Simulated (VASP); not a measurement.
# BP in VASP: notebook, part 3 of 3

VASP 6.6.1. Earlier steps stand in the parts before.

## (6) Single point, PBEsol-based screened hybrid with 25 % exact exchange

Contents of POSCAR:

```
BP
1.0
    0.0000000000      2.2690000000      2.2690000000
    2.2690000000      0.0000000000      2.2690000000
    2.2690000000      2.2690000000      0.0000000000
P B
1 1
Direct
    0.7500000000      0.7500000000      0.7500000000
    0.0000000000      0.0000000000      0.0000000000
```

Contents of INCAR.step1:

```
SYSTEM = BP
PREC = Accurate ; ENCUT = 520
EDIFF = 1E-5 ; ISMEAR = -1
SIGMA = 0.05 ; LREAL = .False.
LASPH = .True. ; NELM = 80
ALGO = Normal ; ISIF = 2
LWAVE = .True. ; LCHARG = .False.
GGA = PE ; NBANDS = 11
```

Contents of INCAR.step2:

```
SYSTEM = BP
PREC = Accurate ; ENCUT = 520
EDIFF = 1E-6 ; ISMEAR = -1
SIGMA = 0.05 ; LREAL = .False.
LASPH = .True. ; NELM = 80
ALGO = Normal ; ISIF = 2
LWAVE = .False. ; LCHARG = .False.
GGA = PS ; LHFCALC = .True.
AEXX = 0.25 ; HFSCREEN = 0.207
PRECFOCK = Normal ; ISTART = 1
NBANDS = 11
```

Contents of KPOINTS:

```
Automatic mesh
0
Gamma
  5 5 5
  0 0 0
```

Potentials or basis: VASP PAW PBE potentials, release 64 (P, B).

On the command line:

```
$ cat potpaw_PBE.64/P/POTCAR potpaw_PBE.64/B/POTCAR > POTCAR
$ cp INCAR.step1 INCAR
$ mpirun -np 1 vasp_std > vasp.out
$ cp INCAR.step2 INCAR
$ mpirun -np 1 vasp_std > vasp.out
```

OUTCAR:

```text
SYSTEM = BP
   PREC = Accurate
   ENCUT = 520
   EDIFF = 1E-6
   ISMEAR = -1
   LREAL = .False.
   LASPH = .True.
   NELM = 80
   ISIF = 2
   GGA = PS
   LHFCALC = .True.
   AEXX = 0.25
   HFSCREEN = 0.207
   PRECFOCK = Normal
   ISTART = 1

 ion  position               nearest neighbor table
   1  0.750  0.750  0.750-   2 1.97   2 1.97   2 1.97   2 1.97
   2  0.000  0.000  0.000-   1 1.97   1 1.97   1 1.97   1 1.97

  LATTYP: Found a face centered cubic cell.
 ALAT       =     4.5380000000

  Lattice vectors:

 A1 = (   0.0000000000,   2.2690000000,   2.2690000000)
 A2 = (   2.2690000000,   0.0000000000,   2.2690000000)
 A3 = (   2.2690000000,   2.2690000000,   0.0000000000)

Analysis of symmetry for initial positions (statically):
=====================================================================
 Subroutine PRICEL returns:
 Original cell was already a primitive cell.

 Routine SETGRP: Setting up the symmetry group for a
 face centered cubic supercell.

 Subroutine GETGRP returns: Found 24 space group operations
 (whereof 24 operations were pure point group operations)
 out of a pool of 48 trial point group operations.

The static configuration has the point symmetry T_d .

Analysis of symmetry for dynamics (positions and initial velocities):
=====================================================================
 Subroutine PRICEL returns:
 Original cell was already a primitive cell.

 Routine SETGRP: Setting up the symmetry group for a
 face centered cubic supercell.

 Subroutine GETGRP returns: Found 24 space group operations
 (whereof 24 operations were pure point group operations)
 out of a pool of 48 trial point group operations.

The dynamic configuration has the point symmetry T_d .

 Subroutine INISYM returns: Found 24 space group operations
[... 111 lines left out ...]
   NKREDX  =     1    reduce k-point grid by
   NKREDY  =     1    reduce k-point grid by
   NKREDZ  =     1    reduce k-point grid by
   AEXX    =    0.2500 exact exchange contribution
   HFSCREEN=    0.2070 screening length (either q_TF or 0.3 A-1)
   HFSCREENC=   0.2070 screening length for correlation (either q_TF or 0.3 A-1)
   ENCUTFOCK=  -1.0 apply spherical cutoff to Coloumb kernel
   IVDW    =     0    specifies the selected vdW correction
   LEPSILON=     F    determine dielectric tensor
   LRPA    =     F    only Hartree local field effects (RPA)
 non-spin polarized calculation
  energy-cutoff  :      520.00
  volume of cell :       23.36
 maximum number of plane-waves:       635
  NGX = 18; NGY = 18; NGZ = 18

 number of electron       8.0000000 magnetization

 Free energy of the ion-electron system (eV)
  ---------------------------------------------------
  ext. energy  EPLUGINS =         0.00000000
  ---------------------------------------------------
  free energy    TOTEN  =       -15.28830004 eV

  energy without entropy =      -15.28830004  energy(sigma->0) =      -15.28830004

 E-fermi :   7.9173     XC(G=0):  -9.0780

 val. band max:        6.9849052733   @ k =   0.0000   0.0000   0.0000
 cond. band min:       8.8984922345   @ k =   0.4000   0.4000   0.0000
 fundamental gap:      1.9135869612
 Fermi energy:         7.9173118716

 k-point     1 :       0.0000    0.0000    0.0000
  band No.  band energies     occupation
      1     -10.1221      2.00000
      2       6.9849      2.00000
      3       6.9849      2.00000
      4       6.9849      2.00000
      5      11.2998      0.00000
      6      11.2998      0.00000
      7      11.2998      0.00000
      8      15.6576      0.00000
      9      19.4306      0.00000
     10      20.4476      0.00000
     11      20.4476      0.00000
[... 113 lines left out ...]
 k-point    10 :      -0.4000    0.4000    0.2000
  band No.  band energies     occupation
      1      -5.4129      2.00000
      2      -1.3497      2.00000
      3       0.7773      2.00000
      4       2.2783      2.00000
      5      12.5195      0.00000
      6      13.5925      0.00000
      7      14.9316      0.00000
      8      18.9754      0.00000
      9      19.9013      0.00000
     10      23.0468      0.00000
     11      26.6163      0.00000

------------------------ aborting loop because EDIFF is reached ----------------------------------------

  FORCE on cell =-STRESS in cart. coord.  units (eV):
  Direction    XX          YY          ZZ          XY          YZ          ZX
  --------------------------------------------------------------------------------------
  -------------------------------------------------------------------------------------
  Total       -0.5203281     -0.5203281     -0.5203281      0.0000000      0.0000000     -0.0000000
  in kB      -35.6824281    -35.6824281    -35.6824281      0.0000000      0.0000000     -0.0000000
  external PRESSURE =     -35.6824281 kB  Pullay stress =       0.0000000 kB

 VOLUME and BASIS-vectors are now :
 -----------------------------------------------------------------------------
  energy-cutoff  :      520.00
  volume of cell :       23.36
      direct lattice vectors                 reciprocal lattice vectors
     0.000000000  2.269000000  2.269000000    -0.220361393  0.220361393  0.220361393
     2.269000000  0.000000000  2.269000000     0.220361393 -0.220361393  0.220361393
     2.269000000  2.269000000  0.000000000     0.220361393  0.220361393 -0.220361393

 POSITION                                       TOTAL-FORCE (eV/Angst)
 -----------------------------------------------------------------------------------
      3.40350      3.40350      3.40350         0.000000      0.000000      0.000000
      0.00000      0.00000      0.00000        -0.000000     -0.000000     -0.000000
 -----------------------------------------------------------------------------------
    total drift:                                0.000000     -0.000000     -0.000000

  FREE ENERGIE OF THE ION-ELECTRON SYSTEM (eV)
  ---------------------------------------------------
  free  energy   TOTEN  =       -15.2883000420 eV

  energy  without entropy=      -15.2883000414  energy(sigma->0) =      -15.28830004
```

OSZICAR.step1:

```text
N       E                     dE             d eps       ncg     rms          rms(c)
DAV:   1     0.938442236064E+01    0.93844E+01   -0.40590E+03   220   0.668E+02
DAV:   2    -0.130608348296E+02   -0.22445E+02   -0.21837E+02   312   0.111E+02
DAV:   3    -0.135977180371E+02   -0.53688E+00   -0.53601E+00   273   0.148E+01
DAV:   4    -0.135997203775E+02   -0.20023E-02   -0.20022E-02   261   0.109E+00
DAV:   5    -0.135997316034E+02   -0.11226E-04   -0.11226E-04   271   0.758E-02    0.722E+00
DAV:   6    -0.129790649285E+02    0.62067E+00   -0.14305E+00   244   0.514E+00    0.389E+00
DAV:   7    -0.128854358845E+02    0.93629E-01   -0.23337E-01   266   0.241E+00    0.134E+00
DAV:   8    -0.128773760769E+02    0.80598E-02   -0.27669E-02   261   0.953E-01    0.202E-01
DAV:   9    -0.128777252853E+02   -0.34921E-03   -0.72077E-04   253   0.182E-01    0.131E-01
DAV:  10    -0.128779478474E+02   -0.22256E-03   -0.26883E-04   252   0.104E-01    0.287E-02
DAV:  11    -0.128779600378E+02   -0.12190E-04   -0.13693E-05   272   0.241E-02    0.357E-02
DAV:  12    -0.128779610182E+02   -0.98032E-06   -0.48635E-06   122   0.109E-02
   1 F= -.12877961E+02 E0= -.12877961E+02  d E =-.404652E-06
```

Wall time 2.7 min (1 thread of Intel Xeon Platinum 8259CL at 2.50GHz (Skylake/Cascade Lake), shared host); peak memory 0.23 GiB.

What came out:

| Quantity | Value |
| --- | --- |
| Free energy | -15.2883 eV |
| Pressure | -3.6 GPa |
| Band gap on the k mesh | 1.91 eV (least direct gap 4.31 eV) |

Caveat: the k points lie up to 0.48 Å⁻¹ apart; the PAW data sets were made with another functional, which shifts forces and pressure a little; an odd mesh through Γ misses points on the zone boundary, where band edges can lie.

## (7) The runs side by side

| task | level | cell | k mesh | cutoff (eV) | smearing | dipole correction | grid for exact exchange (PRECFOCK) | share of exact exchange | screening parameter | tolerance level | gap on the mesh (eV) | pressure (GPa) |
| --- | --- | --- | --- | --- | --- | --- | --- | --- | --- | --- | --- | --- |
| relaxation of cell and atoms | PBEsol | relaxed from a = 3.209 Å, angles 60.0°, 2 atoms | 10 × 10 × 10 | 600 | fermi-dirac 0.05 eV | no | - | - | - | - | 1.12 | 0.0 |
| single point | HSE06 | a = 3.209 Å, angles 60.0°, 2 atoms | 6 × 6 × 6 | 520 | fermi-dirac 0.05 eV | no | Normal | 0.25 | 0.2079 1/Å | - | 2.06 | -2.0 |
| relaxation of the atoms | PBE | atoms relaxed from a = 3.209 Å, angles 60.0°, 2 atoms | 10 × 10 × 10 | 520 | fermi-dirac 0.05 eV | no | - | - | - | - | 1.24 | 0.9 |
| single point | PBE0 | a = 3.233, b = 3.233, c = 3.209 Å, angles 60.2, 60.2, 59.5°, 2 atoms | 6 × 6 × 6 | 420 | gaussian 0.03 eV | - | Normal | 0.25 | - | standard | 2.25 | -4.4 |
| single point | PBEsol-based screened hybrid with 25 % exact exchange | a = 3.209 Å, angles 60.0°, 2 atoms | 5 × 5 × 5 | 520 | fermi-dirac 0.05 eV | no | Normal | 0.25 | 0.207 1/Å | - | 1.91 | -3.6 |

Alike in all rows: potentials or basis VASP PAW PBE potentials, release 64 (P, B); no spin polarisation.

Caveats: some runs use coarse meshes; the PAW data sets were made with another functional, which shifts forces and pressure a little (at least some runs); the relaxation stopped at its first step, so nothing moved (at least some runs); the cell stands under tension (at least some runs); an odd mesh through Γ misses points on the zone boundary, where band edges can lie (at least some runs).

Absolute energies hang on the potentials; compare differences alone.
